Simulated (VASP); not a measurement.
H2CO, 40 atoms in the cell. The cell holds a disordered packing, 40 atoms: a = 8.188 Å, b = 8.188 Å, c = 8.188 Å, α = 90.00°, β = 90.00°, γ = 90.00°. 

- Program: VASP 6.6.1
- Task: single point
- Functional: PBE
- Dispersion: D3(BJ)
- Potentials or basis: VASP PAW PBE potentials, release 64 (O, C, H)
- Cutoff: 520 eV
- k mesh: 1 × 1 × 1
- Occupations: fermi-dirac, width 0.02 eV
- Spin: no spin polarisation
- Dipole correction: no
- Further INCAR settings: LREAL = Auto; ALGO = Normal; EDIFF = 1e-06; NBANDS = 86

Potentials or basis: VASP PAW PBE potentials, release 64 (O, C, H).

Command:

```bash
$ cat potpaw_PBE.64/O/POTCAR potpaw_PBE.64/C/POTCAR potpaw_PBE.64/H/POTCAR > POTCAR
$ mpirun -np 1 vasp_gam > vasp.out
```

Hardware: 1 thread of Intel Xeon 8481C, with other jobs on the host.

How long does it take, and how much memory?

It took 93 s on 1 thread of Intel Xeon 8481C, with other jobs on the host, peak memory 0.54 GiB. Counts: scf iterations 18, k points 1.
